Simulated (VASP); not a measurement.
# SrTa2O5 (I4/mmm) in VASP: single point with PBE

Aim: the single point of SrTa2O5 with PBE.

Everything below comes from runs of VASP 6.6.1. Logs are shortened: lines on timing, memory, paths and dates and some standing lists are left out, and cuts for length are marked.

## (1) The cell of the first run

The structure is tetragonal, space group I4/mmm (No. 139). The conventional cell has a = 3.741 Å, b = 3.741 Å, c = 15.367 Å, α = 90.00°, β = 90.00°, γ = 90.00°. Within 3.5 Å of Sr (site symmetry 4/mmm) lie 12 O at 2.65 to 3.27 Å. Ta (site symmetry 4mm) has 8 O at 2.14 to 2.27 Å and 4 Ta at 2.66 Å within 2.8 Å. O (site symmetry 2mm) has 4 Ta at 2.14 to 2.27 Å and 5 O at 2.33 to 2.65 Å within 2.8 Å. Within 3.5 Å of O (site symmetry 4/mmm) lie 4 Sr at 2.65 Å and 8 O at 3.27 Å.

The cell was generated, and may not be a known phase.

## (2) Single point, PBE

File INCAR:

```
PREC     = Accurate       # precision mode
ENCUT    = 600            # plane-wave cutoff, eV
EDIFF    = 1E-6           # SCF threshold, eV
ISMEAR   = 0              # smearing method
SIGMA    = 0.15           # smearing width, eV
LREAL    = False          # projectors in reciprocal space
LASPH    = True           # aspherical terms in the spheres
NELM     = 120            # most SCF steps
ALGO     = Normal         # electronic algorithm
ISIF     = 2              # what is computed and relaxed
LWAVE    = False          # write WAVECAR
LCHARG   = False          # write CHGCAR
GGA      = PE             # functional
NBANDS   = 41             # bands
GGA_COMPAT= False
```

File KPOINTS:

```
regular mesh
0
Gamma
  4 4 4
```

File POSCAR:

```
SrTa2O5
1.0
   -1.8703749433      1.8703749433      7.6836622977
    1.8703749433     -1.8703749433      7.6836622977
    1.8703749433      1.8703749433     -7.6836622977
Sr Ta O
1 2 5
Direct
    0.0000000000      0.0000000000      0.0000000000
    0.2581361268      0.2581361268      0.0000000000
    0.7418638732      0.7418638732      0.0000000000
    0.6742242034      0.1742242034      0.5000000000
    0.3257757966      0.8257757966      0.5000000000
    0.1742242034      0.6742242034      0.5000000000
    0.8257757966      0.3257757966      0.5000000000
    0.5000000000      0.5000000000      0.0000000000
```

Potentials or basis: VASP PAW PBE potentials, release 64 (Sr_sv, Ta_pv, O).

Launch:

```sh
$ cat potpaw_PBE.64/Sr_sv/POTCAR potpaw_PBE.64/Ta_pv/POTCAR potpaw_PBE.64/O/POTCAR > POTCAR
$ mpirun -np 1 vasp_std > vasp.out
```

OUTCAR:

```text
PREC = Accurate
   ENCUT = 600
   EDIFF = 1E-6
   ISMEAR = 0
   LREAL = False
   LASPH = True
   NELM = 120
   ISIF = 2
   GGA = PE

 ion  position               nearest neighbor table
   1  0.000  0.000  0.000-   8 2.65   8 2.65   8 2.65   8 2.65   6 3.27   5 3.27   7 3.27   4 3.27
                             7 3.27   4 3.27   5 3.27   6 3.27   3 3.97   2 3.97
   2  0.258  0.258  0.000-   7 2.14   5 2.14   5 2.14   7 2.14   4 2.27   6 2.27   6 2.27   4 2.27
                             3 2.66   3 2.66   3 2.66   3 2.66   1 3.97
   3  0.742  0.742  0.000-   4 2.14   6 2.14   4 2.14   6 2.14   5 2.27   7 2.27   5 2.27   7 2.27
                             2 2.66   2 2.66   2 2.66   2 2.66   1 3.97
   4  0.674  0.174  0.500-   3 2.14   3 2.14   2 2.27   2 2.27   1 3.27   1 3.27
   5  0.326  0.826  0.500-   2 2.14   2 2.14   3 2.27   3 2.27   1 3.27   1 3.27
   6  0.174  0.674  0.500-   3 2.14   3 2.14   2 2.27   2 2.27   1 3.27   1 3.27
   7  0.826  0.326  0.500-   2 2.14   2 2.14   3 2.27   3 2.27   1 3.27   1 3.27
   8  0.500  0.500  0.000-   1 2.65   1 2.65   1 2.65   1 2.65

  LATTYP: Found a body centered tetragonal cell.
 ALAT       =     3.7407498866
 C/A-ratio  =     4.1080866300

  Lattice vectors:

 A1 = (  -1.8703749433,   1.8703749433,   7.6836622977)
 A2 = (   1.8703749433,  -1.8703749433,   7.6836622977)
 A3 = (   1.8703749433,   1.8703749433,  -7.6836622977)

Analysis of symmetry for initial positions (statically):
=====================================================================
 Subroutine PRICEL returns:
 Original cell was already a primitive cell.

 Routine SETGRP: Setting up the symmetry group for a
 body centered tetragonal supercell.

 Subroutine GETGRP returns: Found 16 space group operations
 (whereof 16 operations were pure point group operations)
 out of a pool of 16 trial point group operations.

The static configuration has the point symmetry D_4h.

Analysis of symmetry for dynamics (positions and initial velocities):
=====================================================================
 Subroutine PRICEL returns:
 Original cell was already a primitive cell.

 Routine SETGRP: Setting up the symmetry group for a
 body centered tetragonal supercell.

 Subroutine GETGRP returns: Found 16 space group operations
 (whereof 16 operations were pure point group operations)
 out of a pool of 16 trial point group operations.

The dynamic configuration has the point symmetry D_4h.

 Subroutine INISYM returns: Found 16 space group operations
 (whereof 16 operations are pure point group operations),
[... 102 lines left out ...]
   ISIF   =      2    stress and relaxation
   ISYM   =      2    0-nonsym 1-usesym 2-fastsym
   POTIM  = 0.5000    time-step for ionic-motion
   TEBEG  =    0.0;   TEEND  =   0.0 temperature during run
   PSTRESS=    0.0 pullay stress
   NELECT =      62.0000    total number of electrons
   NUPDOWN=      -1.0000    fix difference up-down
   EMIN   =  10.00;   EMAX   =-10.00  energy-range for DOS
   EFERMI =   0.00;   METHOD = LEGACY
   ISMEAR =     0;   SIGMA  =   0.15  broadening in eV -4-tet -1-fermi 0-gaus
   EFERMI_NEDOS =   21; number of points for ismear=-14 and -15
   IALGO  =     38    algorithm
   IMIX   =      4    mixing-type and parameters
     AMIX     =   0.40;   BMIX     =  1.00
     AMIX_MAG =   1.60;   BMIX_MAG =  1.00
  volume/ion in A,a.u.               =      13.44        90.70
  Fermi-wavevector in a.u.,A,eV,Ry     =   1.362627  2.574991 25.262634  1.856751
  Thomas-Fermi vector in A             =   2.489100
   LORBIT       =      0    0 simple, 1 ext, 2 COOP (PROOUT), +10 PAW based schemes
   GGA     = PE    functional components
   LHFCALC =     F    Hartree Fock is set to
   AEXX    =    0.0000 exact exchange contribution
   IVDW    =     0    specifies the selected vdW correction
   LEPSILON=     F    determine dielectric tensor
   LRPA    =     F    only Hartree local field effects (RPA)
 non-spin polarized calculation
 Gauss-broadening in eV      SIGMA  =   0.15
  energy-cutoff  :      600.00
  volume of cell :      107.52
 maximum number of plane-waves:      3619
 NGX is ok and might be reduce to    70

 number of electron      62.0000003 magnetization

 Free energy of the ion-electron system (eV)
  ---------------------------------------------------
  ext. energy  EPLUGINS =         0.00000000
  ---------------------------------------------------
  free energy    TOTEN  =       -66.80460306 eV

  energy without entropy =      -66.76021643  energy(sigma->0) =      -66.78240974

 E-fermi :   3.6231     XC(G=0): -10.7442

 val. band max:        3.6230688709   @ k =  -0.2500  -0.2500   0.2500
 cond. band min:       3.6252926811   @ k =   0.5000   0.5000   0.5000
 fundamental gap:      0.0022238102
 Fermi energy:         3.6231370497

 k-point     1 :       0.0000    0.0000    0.0000
  band No.  band energies     occupation
      1     -32.8133      2.00000
      2     -32.8133      2.00000
      3     -32.4613      2.00000
      4     -32.0143      2.00000
      5     -31.4929      2.00000
      6     -31.4929      2.00000
[... 561 lines left out ...]
     40       9.1438      0.00000
     41       9.2524      0.00000

------------------------ aborting loop because EDIFF is reached ----------------------------------------

  FORCE on cell =-STRESS in cart. coord.  units (eV):
  Direction    XX          YY          ZZ          XY          YZ          ZX
  --------------------------------------------------------------------------------------
  -------------------------------------------------------------------------------------
  Total        0.6681995      0.6681995      0.2879097      0.0000000      0.0000000     -0.0000000
  in kB        9.9570592      9.9570592      4.2902370      0.0000000      0.0000000     -0.0000000
  external PRESSURE =       8.0681185 kB  Pullay stress =       0.0000000 kB

 VOLUME and BASIS-vectors are now :
 -----------------------------------------------------------------------------
  energy-cutoff  :      600.00
  volume of cell :      107.52
      direct lattice vectors                 reciprocal lattice vectors
    -1.870374943  1.870374943  7.683662298     0.000000000  0.267326079  0.065073136
     1.870374943 -1.870374943  7.683662298     0.267326079  0.000000000  0.065073136
     1.870374943  1.870374943 -7.683662298     0.267326079  0.267326079  0.000000000

 POSITION                                       TOTAL-FORCE (eV/Angst)
 -----------------------------------------------------------------------------------
      0.00000      0.00000      0.00000        -0.000000     -0.000000      0.000000
      0.00000      0.00000      3.96686        -0.000000     -0.000000     -0.063655
      0.00000      0.00000     11.40046        -0.000000     -0.000000      0.063655
      0.00000      1.87037      2.67736         0.000000      0.000000     -0.064616
      1.87037     -0.00000      5.00630         0.000000      0.000000      0.064616
      1.87037      0.00000      2.67736        -0.000000     -0.000000     -0.064616
     -0.00000      1.87037      5.00630         0.000000      0.000000      0.064616
      0.00000      0.00000      7.68366        -0.000000     -0.000000      0.000000
 -----------------------------------------------------------------------------------
    total drift:                                0.000000     -0.000000     -0.000000

  FREE ENERGIE OF THE ION-ELECTRON SYSTEM (eV)
  ---------------------------------------------------
  free  energy   TOTEN  =       -66.8046030585 eV

  energy  without entropy=      -66.7602164303  energy(sigma->0) =      -66.78240974
```

OSZICAR:

```text
N       E                     dE             d eps       ncg     rms          rms(c)
DAV:   1     0.574163226617E+03    0.57416E+03   -0.37663E+04  1066   0.171E+03
DAV:   2    -0.380288758435E+02   -0.61219E+03   -0.59021E+03  1305   0.435E+02
DAV:   3    -0.784890108177E+02   -0.40460E+02   -0.40147E+02  1229   0.111E+02
DAV:   4    -0.796505702624E+02   -0.11616E+01   -0.11586E+01  1714   0.165E+01
DAV:   5    -0.796627776740E+02   -0.12207E-01   -0.12204E-01  1348   0.156E+00    0.385E+01
DAV:   6    -0.676704560843E+02    0.11992E+02   -0.72378E+01  1305   0.393E+01    0.227E+01
DAV:   7    -0.676872068145E+02   -0.16751E-01   -0.19856E+01  1212   0.147E+01    0.134E+01
DAV:   8    -0.671900644193E+02    0.49714E+00   -0.11367E+01  1352   0.967E+00    0.748E+00
DAV:   9    -0.668213104973E+02    0.36875E+00   -0.32053E+00  1223   0.381E+00    0.119E+00
DAV:  10    -0.668115547567E+02    0.97557E-02   -0.11141E-01  1368   0.114E+00    0.552E-01
DAV:  11    -0.668063913246E+02    0.51634E-02   -0.17313E-02  1406   0.387E-01    0.270E-01
DAV:  12    -0.668045718574E+02    0.18195E-02   -0.11995E-02  1409   0.358E-01    0.915E-02
DAV:  13    -0.668046060918E+02   -0.34234E-04   -0.54256E-04  1410   0.104E-01    0.958E-02
DAV:  14    -0.668046044555E+02    0.16362E-05   -0.49790E-05  1668   0.314E-02    0.477E-02
DAV:  15    -0.668046033858E+02    0.10697E-05   -0.42478E-05  1336   0.250E-02    0.118E-02
DAV:  16    -0.668046030585E+02    0.32736E-06   -0.36983E-06  1164   0.988E-03
   1 F= -.66804603E+02 E0= -.66782410E+02  d E =-.443866E-01
```

Wall time 3.7 min (1 thread of Intel Xeon 8481C, shared host); peak memory 0.7 GiB.

Results:

- Free energy: -66.8046 eV
- Pressure: 0.8 GPa
- Largest force: 0.065 eV/Å
- Band gap on the k mesh: zero (bands 31 and 32 overlap by 0.90 eV)

Forces in eV/Å, atoms in the order of the input:
```
Sr   0.000  0.000  0.000
Ta   0.000  0.000 -0.064
Ta   0.000  0.000  0.064
O    0.000  0.000 -0.065
O    0.000  0.000  0.065
O    0.000  0.000 -0.065
O    0.000  0.000  0.065
O    0.000  0.000  0.000
```

Stress tensor (GPa, compression positive):
```
1.00 0.00 0.00
0.00 1.00 0.00
0.00 0.00 0.43
```

Levels at points of the mesh, in eV from the Fermi level:
```tsv
k point	band 27	band 28	band 29	band 30	band 31	band 32	band 33	band 34	band 35	band 36
(0.00, 0.00, 0.00)	-3.10	-2.19	-0.01	0.00	0.00	1.49	1.51	3.47	4.65	4.98
(0.50, 0.00, 0.00)	-2.97	-1.29	-0.82	-0.33	0.81	0.87	1.02	1.02	3.20	3.21
(0.50, 0.50, 0.00)	-2.55	-1.84	-1.79	-0.24	-0.22	0.04	2.41	2.51	2.93	2.94
(0.50, 0.50, 0.50)	-3.10	-2.16	-0.26	0.00	0.00	1.36	1.52	4.33	4.53	4.96
```

Caveat: the k points lie up to 0.43 Å⁻¹ apart, too coarse for converged energies and pressures of a metal; spin-orbit coupling is left out, which moves the levels of the heavy elements.
